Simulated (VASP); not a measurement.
# RaS (Fm-3m) in VASP: notebook

RaS is run at these levels: PBE, HSE06; tasks: single point.

All numbers are computed with VASP 6.6.1; they aren't measurements. Logs are shortened: lines on timing, memory, paths and dates and some standing lists are left out, and cuts for length are marked.

## 1. The cell of the first run

Symmetry: Fm-3m, No. 225, cubic system. Conventional cell: a = 6.873 Å, b = 6.873 Å, c = 6.873 Å, α = 90.00°, β = 90.00°, γ = 90.00°. Within 4.5 Å of Ra (site symmetry m-3m) lie 6 S at 3.44 Å. Within 4.5 Å of S (site symmetry m-3m) lie 6 Ra at 3.44 Å.

## 2. Single point, PBE

File INCAR:

```
ALGO = Normal ; EDIFF = 1E-6
ENCUT = 520 ; GGA = PE
ISIF = 2 ; ISMEAR = 0
LASPH = T ; LCHARG = T
LELF = T ; LREAL = F
LVHAR = T ; LWAVE = F
NBANDS = 15 ; NELM = 100
PREC = Accurate ; SIGMA = 0.05
```

File KPOINTS:

```
k-points
0
Gamma
  6 6 6
```

File POSCAR:

```
RaS
1.0
    0.0000000000      3.4364216695      3.4364216695
    3.4364216695      0.0000000000      3.4364216695
    3.4364216695      3.4364216695      0.0000000000
Ra S
1 1
Direct
    0.5000000000      0.5000000000      0.5000000000
    0.0000000000      0.0000000000      0.0000000000
```

Potentials or basis: VASP PAW PBE potentials, release 64 (Ra_sv, S).

On the command line:

```
$ cat potpaw_PBE.64/Ra_sv/POTCAR potpaw_PBE.64/S/POTCAR > POTCAR
$ mpirun -np 1 vasp_std > vasp.out
```

OUTCAR:

```text
EDIFF = 1E-6
   ENCUT = 520
   GGA = PE
   ISIF = 2
   ISMEAR = 0
   LASPH = T
   LREAL = F
   NELM = 100
   PREC = Accurate

 ion  position               nearest neighbor table
   1  0.500  0.500  0.500-
   2  0.000  0.000  0.000-

  LATTYP: Found a face centered cubic cell.
 ALAT       =     6.8728433390

  Lattice vectors:

 A1 = (   0.0000000000,   3.4364216695,   3.4364216695)
 A2 = (   3.4364216695,   0.0000000000,   3.4364216695)
 A3 = (   3.4364216695,   3.4364216695,   0.0000000000)

Analysis of symmetry for initial positions (statically):
=====================================================================
 Subroutine PRICEL returns:
 Original cell was already a primitive cell.

 Routine SETGRP: Setting up the symmetry group for a
 face centered cubic supercell.

 Subroutine GETGRP returns: Found 48 space group operations
 (whereof 48 operations were pure point group operations)
 out of a pool of 48 trial point group operations.

The static configuration has the point symmetry O_h .

Analysis of symmetry for dynamics (positions and initial velocities):
=====================================================================
 Subroutine PRICEL returns:
 Original cell was already a primitive cell.

 Routine SETGRP: Setting up the symmetry group for a
 face centered cubic supercell.

 Subroutine GETGRP returns: Found 48 space group operations
 (whereof 48 operations were pure point group operations)
 out of a pool of 48 trial point group operations.

The dynamic configuration has the point symmetry O_h .

 Subroutine INISYM returns: Found 48 space group operations
 (whereof 48 operations are pure point group operations),
 and found     1 'primitive' translations

----------------------------------------------------------------------------------------

                                     Primitive cell

  volume of cell :      81.1614

  direct lattice vectors                    reciprocal lattice vectors
     0.000000000  3.436421670  3.436421670    -0.145500188  0.145500188  0.145500188
     3.436421670  0.000000000  3.436421670     0.145500188 -0.145500188  0.145500188
     3.436421670  3.436421670  0.000000000     0.145500188  0.145500188 -0.145500188

  length of vectors
     4.859834131  4.859834131  4.859834131     0.252013719  0.252013719  0.252013719

  position of ions in fractional coordinates (direct lattice)
     0.500000000  0.500000000  0.500000000
     0.000000000  0.000000000  0.000000000

  ion indices of the primitive-cell ions
   primitive index   ion index
                 1           1
                 2           2

----------------------------------------------------------------------------------------

 KPOINTS: k-points

Automatic generation of k-mesh.
 Grid dimensions read from file:
 generate k-points for:    6    6    6

 Generating k-lattice:

  Cartesian coordinates                     Fractional coordinates (reciprocal lattice)
    -0.024250031  0.024250031  0.024250031     0.166666667  0.000000000  0.000000000
     0.024250031 -0.024250031  0.024250031     0.000000000  0.166666667  0.000000000
     0.024250031  0.024250031 -0.024250031     0.000000000  0.000000000  0.166666667

  Length of vectors
     0.042002286  0.042002286  0.042002286

  Shift w.r.t. Gamma in fractional coordinates (k-lattice)
     0.000000000  0.000000000  0.000000000

 Subroutine IBZKPT returns following result:
 ===========================================

 Found     16 irreducible k-points:

 Following reciprocal coordinates:
            Coordinates               Weight
  0.000000  0.000000  0.000000      1.000000
  0.166667  0.000000  0.000000      8.000000
  0.333333  0.000000  0.000000      8.000000
  0.500000  0.000000  0.000000      4.000000
  0.166667  0.166667  0.000000      6.000000
  0.333333  0.166667  0.000000     24.000000
[... 8 lines left out ...]
 -0.333333  0.333333  0.166667     24.000000
 -0.333333  0.500000  0.166667     12.000000
   k-points           NKPTS =     16   k-points in BZ     NKDIM =     16   number of bands    NBANDS=     15
   number of dos      NEDOS =    301   number of ions     NIONS =      2
   total plane-waves  NPLWV =  46656
   dimension x,y,z NGX =    36 NGY =   36 NGZ =   36
   dimension x,y,z NGXF=    72 NGYF=   72 NGZF=   72
   ions per type =               1   1
   NGX,Y,Z   is equivalent  to a cutoff of  12.31, 12.31, 12.31 a.u.
   NGXF,Y,Z  is equivalent  to a cutoff of  24.63, 24.63, 24.63 a.u.
 SYSTEM =  unknown system
   PREC   = accura    normal or accurate (medium, high low for compatibility)
   ISTART =      0    job   : 0-new  1-cont  2-samecut
   ICHARG =      2    charge: 1-file 2-atom 10-const
   ISPIN  =      1    spin polarized calculation?
   LNONCOLLINEAR =      F non collinear calculations
   LSORBIT =      F    spin-orbit coupling
   LASPH  =      T    aspherical Exc in radial PAW
   ENCUT  =  520.0 eV  38.22 Ry    6.18 a.u.   9.04  9.04  9.04*2*pi/ulx,y,z
   NELM   =    100;   NELMIN=  2; NELMDL= -5     # of ELM steps
   EDIFF  = 0.1E-05   stopping-criterion for ELM
   LREAL  =      F    real-space projection
   EDIFFG = 0.1E-04   stopping-criterion for IOM
   NSW    =      0    number of steps for IOM
   IBRION =     -1    ionic relax: 0-MD 1-quasi-New 2-CG
   NFREE  =      0    steps in history (QN), initial steepest desc. (CG)
   ISIF   =      2    stress and relaxation
   ISYM   =      2    0-nonsym 1-usesym 2-fastsym
   POTIM  = 0.5000    time-step for ionic-motion
   TEBEG  =    0.0;   TEEND  =   0.0 temperature during run
   PSTRESS=    0.0 pullay stress
   NELECT =      16.0000    total number of electrons
   NUPDOWN=      -1.0000    fix difference up-down
   EMIN   =  10.00;   EMAX   =-10.00  energy-range for DOS
[... 5 lines left out ...]
     AMIX     =   0.40;   BMIX     =  1.00
     AMIX_MAG =   1.60;   BMIX_MAG =  1.00
  volume/ion in A,a.u.               =      40.58       273.85
  Fermi-wavevector in a.u.,A,eV,Ry     =   0.952793  1.800517 12.351556  0.907814
  Thomas-Fermi vector in A             =   2.081388
   LORBIT       =      0    0 simple, 1 ext, 2 COOP (PROOUT), +10 PAW based schemes
   GGA     = PE    functional components
   LHFCALC =     F    Hartree Fock is set to
   AEXX    =    0.0000 exact exchange contribution
   IVDW    =     0    specifies the selected vdW correction
   LEPSILON=     F    determine dielectric tensor
   LRPA    =     F    only Hartree local field effects (RPA)
 non-spin polarized calculation
 Gauss-broadening in eV      SIGMA  =   0.05
  energy-cutoff  :      520.00
  volume of cell :       81.16
 maximum number of plane-waves:      2202
   NGX = 19   NGY = 19   NGZ = 19

 number of electron      16.0000001 magnetization

 Free energy of the ion-electron system (eV)
  ---------------------------------------------------
  ext. energy  EPLUGINS =         0.00000000
  ---------------------------------------------------
  free energy    TOTEN  =        -9.26906079 eV

  energy without entropy =       -9.26906079  energy(sigma->0) =       -9.26906079

 E-fermi :   1.8149     XC(G=0):  -8.0964

 val. band max:        1.5129069834   @ k =   0.0000   0.0000   0.0000
 cond. band min:       3.9287676401   @ k =   0.0000   0.0000   0.0000
 fundamental gap:      2.4158606567
 Fermi energy:         1.8149194969

 k-point     1 :       0.0000    0.0000    0.0000
  band No.  band energies     occupation
      1     -26.8630      2.00000
      2      -8.5223      2.00000
      3      -8.4596      2.00000
      4      -8.4596      2.00000
      5      -8.4596      2.00000
      6       1.5129      2.00000
      7       1.5129      2.00000
      8       1.5129      2.00000
      9       3.9288      0.00000
     10       5.6902      0.00000
     11       5.6902      0.00000
     12       5.6902      0.00000
     13       6.6707      0.00000
     14       6.6707      0.00000
     15       8.5448      0.00000

 k-point     2 :       0.1667    0.0000    0.0000
  band No.  band energies     occupation
      1     -26.8598      2.00000
      2      -9.0362      2.00000
      3      -8.4678      2.00000
      4      -8.4678      2.00000
      5      -7.9358      2.00000
      6       0.9451      2.00000
      7       1.3049      2.00000
      8       1.3049      2.00000
      9       4.8261      0.00000
     10       5.6537      0.00000
     11       6.0240      0.00000
     12       6.0240      0.00000
     13       7.2457      0.00000
     14       7.2457      0.00000
     15       9.3918      0.00000

 k-point     3 :       0.3333    0.0000    0.0000
  band No.  band energies     occupation
      1     -26.8532      2.00000
      2      -9.4284      2.00000
      3      -8.4839      2.00000
      4      -8.4839      2.00000
      5      -7.5229      2.00000
      6       0.2188      2.00000
      7       0.9574      2.00000
      8       0.9574      2.00000
      9       5.8939      0.00000
     10       6.5157      0.00000
     11       6.9477      0.00000
     12       6.9477      0.00000
     13       8.6005      0.00000
     14       8.6005      0.00000
     15      10.2072      0.00000
[... 199 lines left out ...]
 k-point    15 :      -0.3333    0.3333    0.1667
  band No.  band energies     occupation
      1     -26.8468      2.00000
      2      -9.2685      2.00000
      3      -8.6684      2.00000
      4      -8.6021      2.00000
      5      -7.7066      2.00000
      6       0.5189      2.00000
      7       1.0787      2.00000
      8       1.1313      2.00000
      9       5.9378      0.00000
     10       6.0089      0.00000
     11       7.8333      0.00000
     12       7.9095      0.00000
     13       8.6379      0.00000
     14       9.7488      0.00000
     15       9.9585      0.00000

 k-point    16 :      -0.3333    0.5000    0.1667
  band No.  band energies     occupation
      1     -26.8457      2.00000
      2      -9.0140      2.00000
      3      -8.7803      2.00000
      4      -8.6671      2.00000
      5      -7.9196      2.00000
      6       0.8444      2.00000
      7       1.2124      2.00000
      8       1.3081      2.00000
      9       4.9006      0.00000
     10       6.8377      0.00000
     11       7.2262      0.00000
     12       7.9616      0.00000
     13       9.0207      0.00000
     14       9.2464      0.00000
     15      10.0318      0.00000

------------------------ aborting loop because EDIFF is reached ----------------------------------------

  FORCE on cell =-STRESS in cart. coord.  units (eV):
  Direction    XX          YY          ZZ          XY          YZ          ZX
  --------------------------------------------------------------------------------------
  -------------------------------------------------------------------------------------
  Total       -1.6734806     -1.6734806     -1.6734806      0.0000000      0.0000000      0.0000000
  in kB      -33.0355790    -33.0355790    -33.0355790      0.0000000      0.0000000      0.0000000
  external PRESSURE =     -33.0355790 kB  Pullay stress =       0.0000000 kB

 VOLUME and BASIS-vectors are now :
 -----------------------------------------------------------------------------
  energy-cutoff  :      520.00
  volume of cell :       81.16
      direct lattice vectors                 reciprocal lattice vectors
     0.000000000  3.436421670  3.436421670    -0.145500188  0.145500188  0.145500188
     3.436421670  0.000000000  3.436421670     0.145500188 -0.145500188  0.145500188
     3.436421670  3.436421670  0.000000000     0.145500188  0.145500188 -0.145500188

 POSITION                                       TOTAL-FORCE (eV/Angst)
 -----------------------------------------------------------------------------------
      3.43642      3.43642      3.43642        -0.000000     -0.000000     -0.000000
      0.00000      0.00000      0.00000         0.000000      0.000000      0.000000
 -----------------------------------------------------------------------------------
    total drift:                                0.000000      0.000000      0.000000

  FREE ENERGIE OF THE ION-ELECTRON SYSTEM (eV)
  ---------------------------------------------------
  free  energy   TOTEN  =        -9.2690607926 eV

  energy  without entropy=       -9.2690607926  energy(sigma->0) =       -9.26906079
```

Wall time 20 s (1 thread of Intel Xeon Platinum 8259CL at 2.50GHz (Skylake/Cascade Lake), shared host); peak memory 0.22 GiB.

Results:

```yaml
Free_energy: -9.2691 eV
Pressure: -3.3 GPa
Band_gap_on_the_k_mesh: 2.42 eV
```

Caveat: the cell stands under tension; spin-orbit coupling is left out, which moves the levels of the heavy elements. A k mesh can miss the band edges.

## 3. Single point, HSE06 (34.50 Å³/atom)

This run uses another cell than the first one, of 34.50 Å³/atom.

File POSCAR:

```
RaS
1.0
    0.0000000000      3.2553329716      3.2553329716
    3.2553329716      0.0000000000      3.2553329716
    3.2553329716      3.2553329716      0.0000000000
Ra S
1 1
Direct
    0.5000000000      0.5000000000      0.5000000000
    0.0000000000      0.0000000000      0.0000000000
```

File INCAR.step1:

```
SYSTEM = RaS
PREC = Accurate
ENCUT = 520
EDIFF = 1E-5
ISMEAR = 0
SIGMA = 0.05
LREAL = .False.
LASPH = .True.
NELM = 100
ALGO = Normal
ISIF = 2
LWAVE = .True.
NBANDS = 15
GGA = PE
```

File INCAR.step2:

```
SYSTEM = RaS
PREC = Accurate
ENCUT = 520
EDIFF = 1E-6
ISMEAR = 0
SIGMA = 0.05
LREAL = .False.
LASPH = .True.
NELM = 100
ALGO = Normal
ISIF = 2
LWAVE = .False.
LCHARG = .True.
GGA = PE
LHFCALC = .True.
HFSCREEN = 0.2079
PRECFOCK = Normal
LELF = .True.
LVHAR = .True.
NBANDS = 15
ISTART = 1
```

File KPOINTS:

```
Automatic mesh
0
Gamma
  4 4 4
  0 0 0
```

Potentials or basis: VASP PAW PBE potentials, release 64 (Ra_sv, S).

On the command line:

```
$ cat potpaw_PBE.64/Ra_sv/POTCAR potpaw_PBE.64/S/POTCAR > POTCAR
$ cp INCAR.step1 INCAR
$ mpirun -np 1 vasp_std > vasp.out
$ cp INCAR.step2 INCAR
$ mpirun -np 1 vasp_std > vasp.out
```

Run time: 8.5 min. Hardware: 1 thread of Intel Xeon Platinum 8259CL at 2.50GHz (Skylake/Cascade Lake), shared host; peak memory 0.32 GiB.

It converged, with:

- Free energy: -10.7312 eV
- Pressure: 1.8 GPa
- Band gap on the k mesh: 3.24 eV

Levels at points of the mesh, in eV from the valence-band top:
```tsv
k point	band 4	band 5	band 6	band 7	band 8	band 9	band 10	band 11	band 12	band 13
(0.00, 0.00, 0.00)	-9.99	-9.99	-0.04	-0.04	-0.04	4.03	5.27	5.27	5.27	6.47
(0.50, 0.00, 0.00)	-10.03	-8.87	-2.04	-1.05	-1.05	6.64	6.92	8.25	8.25	9.11
(0.50, 0.50, 0.00)	-10.28	-10.28	-0.11	0.00	0.00	3.24	6.99	7.91	9.05	9.11
```

Caveat: the PAW data sets were made with another functional, which shifts forces and pressure a little; spin-orbit coupling is left out, which moves the levels of the heavy elements. A k mesh can miss the band edges.

## 4. Single point, HSE06

This run uses another cell than the first one, of 35.93 Å³/atom.

File POSCAR:

```
RaS
1.0
    0.0000000000      3.2999321160      3.2999321160
    3.2999321160      0.0000000000      3.2999321160
    3.2999321160      3.2999321160      0.0000000000
Ra S
1 1
Direct
    0.5000000000      0.5000000000      0.5000000000
    0.0000000000      0.0000000000      0.0000000000
```

File INCAR.step1:

```
ALGO = Normal ; EDIFF = 1E-5
ENCUT = 520 ; GGA = PE
ISIF = 2 ; ISMEAR = 0
LASPH = True ; LCHARG = False
LREAL = False ; LWAVE = True
NBANDS = 15 ; NELM = 100
PREC = Accurate ; SIGMA = 0.05
```

File INCAR.step2:

```
ALGO = Normal ; EDIFF = 1E-7
ENCUT = 520 ; GGA = PE
HFSCREEN = 0.2079 ; ISIF = 2
ISMEAR = 0 ; ISTART = 1
LASPH = True ; LCHARG = False
LHFCALC = True ; LREAL = False
LWAVE = False ; NBANDS = 15
NELM = 100 ; PREC = Accurate
PRECFOCK = Normal ; SIGMA = 0.05
```

File KPOINTS:

```
k-points
0
Gamma
  4 4 4
```

On the command line:

```
$ cat potpaw_PBE.64/Ra_sv/POTCAR potpaw_PBE.64/S/POTCAR > POTCAR
$ cp INCAR.step1 INCAR
$ mpirun -np 1 vasp_std > vasp.out
$ cp INCAR.step2 INCAR
$ mpirun -np 1 vasp_std > vasp.out
```

It took 6.7 min on 1 thread of Intel Xeon 6975P-C (Granite Rapids), shared host; peak memory 0.34 GiB.

The run converged. Its results:

```
Free energy            : -10.7463 eV
Pressure               : -0.1 GPa
Band gap on the k mesh : 3.33 eV
```

Levels at points of the mesh, in eV from the valence-band top:
| k point | band 4 | band 5 | band 6 | band 7 | band 8 | band 9 | band 10 | band 11 | band 12 | band 13 |
| --- | --- | --- | --- | --- | --- | --- | --- | --- | --- | --- |
| (0.00, 0.00, 0.00) | -10.09 | -10.09 | 0.00 | 0.00 | 0.00 | 3.87 | 5.29 | 5.29 | 5.29 | 6.44 |
| (0.50, 0.00, 0.00) | -10.13 | -9.03 | -1.91 | -0.94 | -0.94 | 6.55 | 6.79 | 8.10 | 8.10 | 9.07 |
| (0.50, 0.50, 0.00) | -10.35 | -10.35 | -0.16 | 0.00 | 0.00 | 3.33 | 6.77 | 7.82 | 8.88 | 8.90 |

Caveat: the PAW data sets were made with another functional, which shifts forces and pressure a little; spin-orbit coupling is left out, which moves the levels of the heavy elements.

## 5. Overview

```csv
level,cell,k mesh,grid for exact exchange (PRECFOCK),share of exact exchange,screening parameter,gap on the mesh (eV),pressure (GPa)
PBE,"a = 4.860 Å, angles 60.0°, 2 atoms",6 × 6 × 6,-,-,-,2.42,-3.3
HSE06,"a = 4.604 Å, angles 60.0°, 2 atoms",4 × 4 × 4,Normal,0.25,0.2079 1/Å,3.24,1.8
HSE06,"a = 4.667 Å, angles 60.0°, 2 atoms",4 × 4 × 4,Normal,0.25,0.2079 1/Å,3.33,-0.1
```

Alike in all rows: task single point; potentials or basis VASP PAW PBE potentials, release 64 (Ra_sv, S); no spin polarisation; cutoff (eV) 520; smearing gaussian 0.05 eV.

Caveats: spin-orbit coupling is left out, which moves the levels of the heavy elements; the PAW data sets were made with another functional, which shifts forces and pressure a little (at least some runs); the cell stands under tension (at least some runs).

Absolute energies hang on the potentials; compare differences alone.
